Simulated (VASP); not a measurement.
Here is a VASP 6.6.1 calculation.

Contents of INCAR:

```
PREC = Accurate
ENCUT = 520
EDIFF = 1E-6
ISMEAR = 0
SIGMA = 0.05
LREAL = False
LASPH = True
NELM = 120
ALGO = Normal
ISIF = 2
LWAVE = False
LCHARG = True
LDIPOL = True
IDIPOL = 3
DIPOL = 0.5 0.5 0.298
GGA = PE
LELF = True
LVHAR = True
LVACPOTAV = True
NBANDS = 42
GGA_COMPAT = False
NELMDL = -8
```

The input KPOINTS:

```
regular mesh
0
Gamma
  8 8 1
```

Contents of POSCAR:

```
BaO
1.0
    3.9414296021      0.0000000000      0.0000000000
    0.0000000000      3.9414296021      0.0000000000
    0.0000000000      0.0000000000     34.1268225829
Ba O
4 4
Direct
    0.0000000000      0.0000000000      0.1762726923
    0.5000000000      0.5000000000      0.2562052374
    1.0000000000      1.0000000000      0.3394491531
    0.5000000000      0.5000000000      0.4199938949
    0.5000000000      0.5000000000      0.1811190065
    0.0000000000      1.0000000000      0.2523440961
    0.5000000000      0.5000000000      0.3425693422
    0.0000000000      1.0000000000      0.4148649015
```

Potentials or basis: VASP PAW PBE potentials, release 64 (Ba_sv, O).

Command:

```bash
$ cat potpaw_PBE.64/Ba_sv/POTCAR potpaw_PBE.64/O/POTCAR > POTCAR
$ mpirun -np 1 vasp_std > vasp.out
```

Q: Estimate the largest force.

A: 0.182 eV/Å.

Q: Predict the band gap on the k mesh.

A: 1.93 eV (least direct gap 2.01 eV).

Forces in eV/Å, atoms in the order of the input:
```
Ba   0.000  0.000 -0.182
Ba   0.000  0.000  0.104
Ba   0.000  0.000 -0.177
Ba   0.000  0.000 -0.013
O    0.000  0.000 -0.121
O    0.000  0.000  0.083
O    0.000  0.000  0.137
O    0.000  0.000  0.168
```

Caveat: spin-orbit coupling is left out, which moves the levels of the heavy elements.

The PBE single point behind this (8 atoms in its input) took 26 min on one MPI rank of Intel Xeon 8259CL. The host was shared, so the time is rough.
